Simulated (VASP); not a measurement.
# BeSi10N16 (a cell with a defect) in VASP: single point with PBE

Aim: the single point of BeSi10N16 (a cell with a defect) with PBE.

Everything below comes from runs of VASP 6.6.1. Logs are shortened: lines on timing, memory, paths and dates and some standing lists are left out, and cuts for length are marked.

## 1. The cell of the first run

The cell holds a defect, 27 atoms: a = 7.663 Å, b = 7.663 Å, c = 5.852 Å, α = 90.00°, β = 90.00°, γ = 120.00°.

## 2. Single point, PBE

INCAR

```
ALGO = Normal
EDIFF = 1E-6
ENCUT = 520
GGA = PE
GGA_COMPAT = F
ISIF = 2
ISMEAR = -1
LASPH = T
LCHARG = F
LREAL = F
LWAVE = F
NBANDS = 80
NELECT = 126.0
NELM = 120
PREC = Accurate
SIGMA = 0.01
```

KPOINTS

```
Automatic mesh
0
Gamma
  1 1 1
  0.25 0.25 0.25
```

POSCAR

```
BeSi10N16
1.0
    7.6633883300      0.0000000000      0.0000000000
   -3.8316941700      6.6366889800      0.0000000000
    0.0000000000      0.0000000000      5.8522780000
Si Be N
10 1 16
Direct
    0.2330200176      0.8365435925      0.3797151003
    0.8192960326      0.5829720322      0.1262705414
    0.1761918907      0.4078890577      0.3604768626
    0.5890453560      0.7633127588      0.3741962695
    0.7603560199      0.1783064989      0.1262060791
    0.2332520991      0.8370103545      0.8685135735
    0.8265372076      0.5878962684      0.6268684922
    0.1769106679      0.4084011262      0.8897091606
    0.5885918821      0.7624793772      0.8754593583
    0.7798008596      0.1793828943      0.6269646411
    0.4179911832      0.2058445431      0.1274288272
    0.3322146817      0.6684067734      0.3746074614
    0.6627362008      0.3303753422      0.1313583947
    0.9665292201      0.6781263549      0.3720069486
    0.3089705360      0.9589721609      0.1243483594
    0.6713315918      0.7021293090      0.1251944002
    0.3072369900      0.3048082810      0.2624353254
    0.0140375700      0.3573044286      0.1240328244
    0.7117543960      0.0277499935      0.3753422054
    0.3320951501      0.6685043444      0.8689347258
    0.7015356004      0.3414333099      0.6340899394
    0.9670763131      0.6809181013      0.8806824743
    0.2905909278      0.9624245779      0.6239415213
    0.6655659504      0.6944970201      0.6246363074
    0.3130470942      0.3120702076      0.9932516805
    0.0538048414      0.3168022420      0.6248055817
    0.7111475231      0.0270030982      0.8766266776
```

Potentials or basis: VASP PAW PBE potentials, release 64 (Si, Be, N).

On the command line:

```console
> cat potpaw_PBE.64/Si/POTCAR potpaw_PBE.64/Be/POTCAR potpaw_PBE.64/N/POTCAR > POTCAR
> mpirun -np 1 vasp_std > vasp.out
```

OUTCAR:

```text
EDIFF = 1E-6
   ENCUT = 520
   GGA = PE
   ISIF = 2
   ISMEAR = -1
   LASPH = T
   LREAL = F
   NELECT = 126.0
   NELM = 120
   PREC = Accurate

 ion  position               nearest neighbor table
   1  0.233  0.837  0.380-  23 1.66  15 1.70  14 1.78  12 1.79   6 2.86   6 2.99   4 3.05   7 3.08
                             3 3.09   2 3.14
   2  0.819  0.583  0.126-  13 1.69  14 1.75  22 1.75  16 1.78   5 2.90   7 2.92   7 2.93   4 3.09
                             9 3.10   1 3.14
   3  0.176  0.408  0.360-  17 1.66  12 1.74  26 1.76  18 1.77   8 2.76   4 2.97  10 3.07   5 3.09
                             1 3.09   8 3.10
   4  0.589  0.763  0.374-  12 1.72  16 1.74  24 1.75  19 1.76   9 2.92   9 2.93   3 2.97   1 3.05
                             2 3.09   7 3.12   5 3.13  10 3.14
   5  0.760  0.178  0.126-  13 1.67  18 1.73  19 1.78  27 1.78  11 2.74   2 2.90  10 2.93  10 2.93
                             3 3.09   8 3.10   4 3.13   9 3.14
   6  0.233  0.837  0.869-  23 1.66  15 1.71  22 1.78  20 1.79   1 2.86   1 2.99   9 3.05   7 3.07
                             8 3.09
   7  0.827  0.588  0.627-  21 1.64  22 1.76  14 1.76  24 1.79   2 2.92   2 2.93  10 2.97   6 3.07
                             1 3.08   9 3.11   4 3.12
   8  0.177  0.408  0.890-  25 1.66  20 1.74  18 1.76  26 1.77   3 2.76   9 2.96  10 3.06   6 3.09
                             5 3.10   3 3.10
   9  0.589  0.762  0.875-  20 1.72  16 1.75  24 1.76  27 1.76   4 2.92   4 2.93   8 2.96   6 3.05
                             2 3.10   7 3.11  10 3.13   5 3.14
  10  0.780  0.179  0.627-  21 1.63  27 1.78  19 1.78  26 1.82   5 2.93   5 2.93   7 2.97   8 3.06
                             3 3.07   9 3.13   4 3.14
  11  0.418  0.206  0.127-  17 1.60  25 1.61  13 1.62  15 1.64   5 2.74
  12  0.332  0.668  0.375-   4 1.72   3 1.74   1 1.79
  13  0.663  0.330  0.131-  11 1.62   5 1.67   2 1.69
  14  0.967  0.678  0.372-   2 1.75   7 1.76   1 1.78
  15  0.309  0.959  0.124-  11 1.64   1 1.70   6 1.71
  16  0.671  0.702  0.125-   4 1.74   9 1.75   2 1.78
  17  0.307  0.305  0.262-  25 1.58  11 1.60   3 1.66
  18  0.014  0.357  0.124-   5 1.73   8 1.76   3 1.77
  19  0.712  0.028  0.375-   4 1.76   5 1.78  10 1.78
  20  0.332  0.669  0.869-   9 1.72   8 1.74   6 1.79
  21  0.702  0.341  0.634-  10 1.63   7 1.64
  22  0.967  0.681  0.881-   2 1.75   7 1.76   6 1.78
  23  0.291  0.962  0.624-   1 1.66   6 1.66
  24  0.666  0.694  0.625-   4 1.75   9 1.76   7 1.79
  25  0.313  0.312  0.993-  17 1.58  11 1.61   8 1.66
  26  0.054  0.317  0.625-   3 1.76   8 1.77  10 1.82
  27  0.711  0.027  0.877-   9 1.76  10 1.78   5 1.78

  LATTYP: Found a hexagonal cell.
 ALAT       =     7.6633883300
 C/A-ratio  =     0.7636671597

  Lattice vectors:

 A1 = (   7.6633883300,   0.0000000000,   0.0000000000)
 A2 = (  -3.8316941700,   6.6366889800,   0.0000000000)
 A3 = (   0.0000000000,   0.0000000000,   5.8522780000)

Analysis of symmetry for initial positions (statically):
=====================================================================
 Subroutine PRICEL returns:
 Original cell was already a primitive cell.

 Routine SETGRP: Setting up the symmetry group for a
 hexagonal supercell.

 Subroutine GETGRP returns: Found  1 space group operations
 (whereof  1 operations were pure point group operations)
 out of a pool of 24 trial point group operations.

The static configuration has the point symmetry C_1 .

Analysis of symmetry for dynamics (positions and initial velocities):
=====================================================================
 Subroutine PRICEL returns:
 Original cell was already a primitive cell.

 Routine SETGRP: Setting up the symmetry group for a
 hexagonal supercell.

 Subroutine GETGRP returns: Found  1 space group operations
 (whereof  1 operations were pure point group operations)
 out of a pool of 24 trial point group operations.

The dynamic configuration has the point symmetry C_1 .

 Subroutine INISYM returns: Found  1 space group operations
 (whereof  1 operations are pure point group operations),
 and found     1 'primitive' translations

----------------------------------------------------------------------------------------

                                     Primitive cell

  volume of cell :     297.6441

  direct lattice vectors                    reciprocal lattice vectors
     7.663388330  0.000000000  0.000000000     0.130490582  0.075338772  0.000000000
    -3.831694170  6.636688980  0.000000000     0.000000000  0.150677545  0.000000000
     0.000000000  0.000000000  5.852278000     0.000000000  0.000000000  0.170873632

  length of vectors
     7.663388330  7.663388339  5.852278000     0.150677545  0.150677545  0.170873632

  position of ions in fractional coordinates (direct lattice)
     0.233020018  0.836543593  0.379715100
     0.819296033  0.582972032  0.126270541
     0.176191891  0.407889058  0.360476863
     0.589045356  0.763312759  0.374196269
     0.760356020  0.178306499  0.126206079
     0.233252099  0.837010355  0.868513574
[... 19 lines left out ...]
     0.053804841  0.316802242  0.624805582
     0.711147523  0.027003098  0.876626678

  ion indices of the primitive-cell ions
   primitive index   ion index
                 1           1
                 2           2
                 3           3
                 4           4
                 5           5
                 6           6
[... 19 lines left out ...]
                26          26
                27          27

----------------------------------------------------------------------------------------

 KPOINTS: Automatic mesh

Automatic generation of k-mesh.
 Grid dimensions read from file:
 generate k-points for:    1    1    1

 Generating k-lattice:

  Cartesian coordinates                     Fractional coordinates (reciprocal lattice)
     0.130490582  0.075338772  0.000000000     1.000000000  0.000000000  0.000000000
     0.000000000  0.150677545  0.000000000     0.000000000  1.000000000  0.000000000
     0.000000000  0.000000000  0.170873632     0.000000000  0.000000000  1.000000000

  Length of vectors
     0.150677545  0.150677545  0.170873632

  Shift w.r.t. Gamma in fractional coordinates (k-lattice)
     0.250000000  0.250000000  0.250000000

 Subroutine IBZKPT returns following result:
 ===========================================

 Found      6 irreducible k-points:

 Following reciprocal coordinates:
            Coordinates               Weight
  0.250000  0.250000  0.250000      2.000000
 -0.250000  0.500000  0.250000      2.000000
  0.500000  0.250000  0.250000      2.000000
 -0.250000 -0.250000  0.250000      2.000000
  0.250000  0.500000  0.250000      2.000000
  0.500000 -0.250000  0.250000      2.000000
   k-points           NKPTS =      6   k-points in BZ     NKDIM =      6   number of bands    NBANDS=     80
   number of dos      NEDOS =    301   number of ions     NIONS =     27
   total plane-waves  NPLWV = 172800
   dimension x,y,z NGX =    60 NGY =   60 NGZ =   48
   dimension x,y,z NGXF=   120 NGYF=  120 NGZF=   96
   ions per type =              10   1  16
   NGX,Y,Z   is equivalent  to a cutoff of  13.02, 13.02, 13.64 a.u.
   NGXF,Y,Z  is equivalent  to a cutoff of  26.03, 26.03, 27.27 a.u.
 SYSTEM =  unknown system
   PREC   = accura    normal or accurate (medium, high low for compatibility)
   ISTART =      0    job   : 0-new  1-cont  2-samecut
   ICHARG =      2    charge: 1-file 2-atom 10-const
   ISPIN  =      1    spin polarized calculation?
   LNONCOLLINEAR =      F non collinear calculations
   LSORBIT =      F    spin-orbit coupling
   LASPH  =      T    aspherical Exc in radial PAW
   ENCUT  =  520.0 eV  38.22 Ry    6.18 a.u.  14.25 14.25 10.88*2*pi/ulx,y,z
   NELM   =    120;   NELMIN=  2; NELMDL= -5     # of ELM steps
   EDIFF  = 0.1E-05   stopping-criterion for ELM
   LREAL  =      F    real-space projection
   EDIFFG = 0.1E-04   stopping-criterion for IOM
   NSW    =      0    number of steps for IOM
   IBRION =     -1    ionic relax: 0-MD 1-quasi-New 2-CG
   NFREE  =      0    steps in history (QN), initial steepest desc. (CG)
   ISIF   =      2    stress and relaxation
   ISYM   =      2    0-nonsym 1-usesym 2-fastsym
   POTIM  = 0.5000    time-step for ionic-motion
   TEBEG  =    0.0;   TEEND  =   0.0 temperature during run
   PSTRESS=    0.0 pullay stress
   NELECT =     126.0000    total number of electrons
   NUPDOWN=      -1.0000    fix difference up-down
   EMIN   =  10.00;   EMAX   =-10.00  energy-range for DOS
   EFERMI =   0.00;   METHOD = LEGACY
   ISMEAR =    -1;   SIGMA  =   0.01  broadening in eV -4-tet -1-fermi 0-gaus
   EFERMI_NEDOS =   21; number of points for ismear=-14 and -15
   IALGO  =     38    algorithm
   IMIX   =      4    mixing-type and parameters
     AMIX     =   0.40;   BMIX     =  1.00
     AMIX_MAG =   1.60;   BMIX_MAG =  1.00
  volume/ion in A,a.u.               =      11.02        74.39
  Fermi-wavevector in a.u.,A,eV,Ry     =   1.229228  2.322905 20.558438  1.511003
  Thomas-Fermi vector in A             =   2.364124
   LORBIT       =      0    0 simple, 1 ext, 2 COOP (PROOUT), +10 PAW based schemes
   GGA     = PE    functional components
[... 5 lines left out ...]
 non-spin polarized calculation
  energy-cutoff  :      520.00
  volume of cell :      297.64
 maximum number of plane-waves:      8005
 NGX is ok and might be reduce to    60
   NGX = 29   NGY = 29   NGZ = 21

 number of electron     125.9999999 magnetization

 Free energy of the ion-electron system (eV)
  ---------------------------------------------------
  ext. energy  EPLUGINS =         0.00000000
  ---------------------------------------------------
  free energy    TOTEN  =      -186.38551706 eV

  energy without entropy =     -186.38551706  energy(sigma->0) =     -186.38551706

 E-fermi :   6.8801     XC(G=0): -10.5152

 val. band max:        6.6290017135   @ k =  -0.2500   0.5000   0.2500
 cond. band min:       9.7861252472   @ k =   0.2500   0.5000   0.2500
 fundamental gap:      3.1571235337
 Fermi energy:         6.8800615294

 k-point     1 :       0.2500    0.2500    0.2500
  band No.  band energies     occupation
      1     -12.3217      2.00000
      2     -12.0742      2.00000
      3     -11.3917      2.00000
      4     -11.0016      2.00000
      5     -10.7946      2.00000
      6     -10.5007      2.00000
[... 67 lines left out ...]
     74      11.9280      0.00000
     75      12.0571      0.00000
[... 388 lines left out ...]
     74      11.8849      0.00000
     75      12.0500      0.00000
 [bands above 75 left out]

------------------------ aborting loop because EDIFF is reached ----------------------------------------

  FORCE on cell =-STRESS in cart. coord.  units (eV):
  Direction    XX          YY          ZZ          XY          YZ          ZX
  --------------------------------------------------------------------------------------
  -------------------------------------------------------------------------------------
  Total       53.1802191     45.8619461     34.5233300     -3.7253844      0.2277624      0.0701105
  in kB      286.2618396    246.8685777    185.8343597    -20.0532343      1.2260136      0.3773952
  external PRESSURE =     239.6549257 kB  Pullay stress =       0.0000000 kB

 VOLUME and BASIS-vectors are now :
 -----------------------------------------------------------------------------
  energy-cutoff  :      520.00
  volume of cell :      297.64
      direct lattice vectors                 reciprocal lattice vectors
     7.663388330  0.000000000  0.000000000     0.130490582  0.075338772  0.000000000
    -3.831694170  6.636688980  0.000000000     0.000000000  0.150677545  0.000000000
     0.000000000  0.000000000  5.852278000     0.000000000  0.000000000  0.170873632

 POSITION                                       TOTAL-FORCE (eV/Angst)
 -----------------------------------------------------------------------------------
     -1.41966      5.55188      2.22220        -0.065766     -0.095291      0.001147
      4.04481      3.86900      0.73897        -0.004355     -0.052230     -0.000171
     -0.21268      2.70703      2.10961         0.009037      0.011610     -0.008916
      1.58930      5.06587      2.18990         0.033501     -0.098196      0.009031
      5.14369      1.18336      0.73859         0.092504      0.108286     -0.047891
     -1.41967      5.55498      5.08278        -0.044098     -0.061147      0.036541
[... 19 lines left out ...]
     -0.80156      2.10252      3.65654        -0.033942     -0.057949      0.075455
      5.34633      0.17921      5.13026        -0.014381      0.078862      0.036231
 -----------------------------------------------------------------------------------
    total drift:                                0.000612     -0.000354     -0.000045

  FREE ENERGIE OF THE ION-ELECTRON SYSTEM (eV)
  ---------------------------------------------------
  free  energy   TOTEN  =      -186.3855170624 eV

  energy  without entropy=     -186.3855170624  energy(sigma->0) =     -186.38551706
```

Run time: 4.3 min. Hardware: 1 thread of Intel Xeon 8481C, shared host; peak memory 0.48 GiB.

What came out:

| Quantity | Value |
| --- | --- |
| Free energy | -186.3855 eV |
| Largest force | 0.202 eV/Å |

Forces in eV/Å, atoms in the order of the input:
```
Si  -0.066 -0.095  0.001
Si  -0.004 -0.052  0.000
Si   0.009  0.012 -0.009
Si   0.034 -0.098  0.009
Si   0.093  0.108 -0.048
Si  -0.044 -0.061  0.037
Si  -0.003 -0.009 -0.027
Si   0.060 -0.026 -0.033
Si   0.036 -0.079  0.014
Si   0.078  0.034 -0.030
Be  -0.056  0.006 -0.039
N   -0.026 -0.004  0.071
N    0.045  0.067 -0.043
N    0.083  0.117  0.074
N    0.001 -0.080 -0.023
N    0.007  0.006  0.032
N    0.009  0.097  0.030
N   -0.146 -0.123  0.066
N   -0.046  0.093  0.026
N   -0.059  0.019  0.089
N   -0.030  0.019 -0.133
N    0.064  0.041 -0.104
N    0.023 -0.006  0.016
N   -0.027  0.031  0.044
N    0.014 -0.037 -0.133
N   -0.034 -0.058  0.075
N   -0.014  0.079  0.036
```

Caveat: the cell carries a net charge on a neutralising background, which shifts energy and pressure; the cell is charged against a uniform background, so pressure and absolute levels hang on convention.
